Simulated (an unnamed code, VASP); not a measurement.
One calculation of ZrS, two programs

Contents of INCAR:

```
PREC = Accurate
ENCUT = 520
EDIFF = 1E-6
ISMEAR = 0
SIGMA = 0.15
LREAL = False
LASPH = True
NELM = 80
ALGO = Fast
ISIF = 2
LWAVE = False
LCHARG = False
GGA = PS
NBANDS = 16
```

The input KPOINTS:

```
regular mesh
0
Gamma
  16 16 16
```

POSCAR

```
ZrS
1.0
    0.0000000000      2.5659375000      2.6250000000
    2.6840625000      0.0000000000      2.6250000000
    2.6840625000      2.5659375000      0.0000000000
Zr S
1 1
Direct
    0.0000000000      0.0000000000      0.0000000000
    0.5000000000      0.5000000000      0.5000000000
```

Input for the unnamed code:

```yaml
crystal:
  lattice:
    - [0.0, 2.5659375, 2.625]
    - [2.6840625, 0.0, 2.625]
    - [2.6840625, 2.5659375, 0.0]
  atoms:
    - { symbol: Zr, position: [0.0, 0.0, 0.0] }
    - { symbol: S, position: [0.5, 0.5, 0.5] }
basis:
  ecutwfc: 420
kpoints:
  mp_grid: { grid: [16, 16, 16] }
hamiltonian:
  xc: pbesol
scf:
  occupations: { method: gaussian, width: 0.15 }
output:
  forces: true
  stress: true
  eigenvalues: true
  write_density: true
  write_potential: true
  elf: true
  volumetric_format: npy
```

Change from the starting cell: strain +0.0225 x Voigt [1, -1, 0, 0, 0, 0], atoms carried along.

Alike in both runs: task single point; functional PBEsol; k mesh 16 × 16 × 16; occupations gaussian, width 0.15 eV; no spin polarisation.

```csv
,VASP,unnamed code
version,VASP 6.6.1,unnamed code
potentials or method,"VASP PAW PBE potentials, release 64 (Zr_sv, S)","scalar-relativistic, plane waves, PAW"
plane-wave cutoff (eV),520,420
valence electrons in the cell,18,18
```

VASP gave:

| Quantity | Value |
| --- | --- |
| gap on the k mesh at the Fermi level (eV) | none |
| pressure (GPa) | -5.6 |
| traceless stress, the component that is largest in VASP (GPa) | 5.85 |

Problem. Which values does the unnamed code return?

Solution. gap on the k mesh at the Fermi level (eV): none; pressure (GPa): -5.8; traceless stress, the component that is largest in VASP (GPa): 5.81.

VASP's potentials were made for PBE, not for PBEsol. A gap of «none» marks a metal or a gap that the smearing closes.

How long it took:

- unnamed code: 32 s of wall time on 1 thread of an Arm Neoverse V1, started by `dft run input.yaml --threads 1 --pin off --max-ram 2560MiB --backend cpu --events-out ev --progress --plain --runs-dir out`.

Each run was timed once on a shared host, so it is rough. A time includes anything else that the run computed. The unnamed code was a development build.
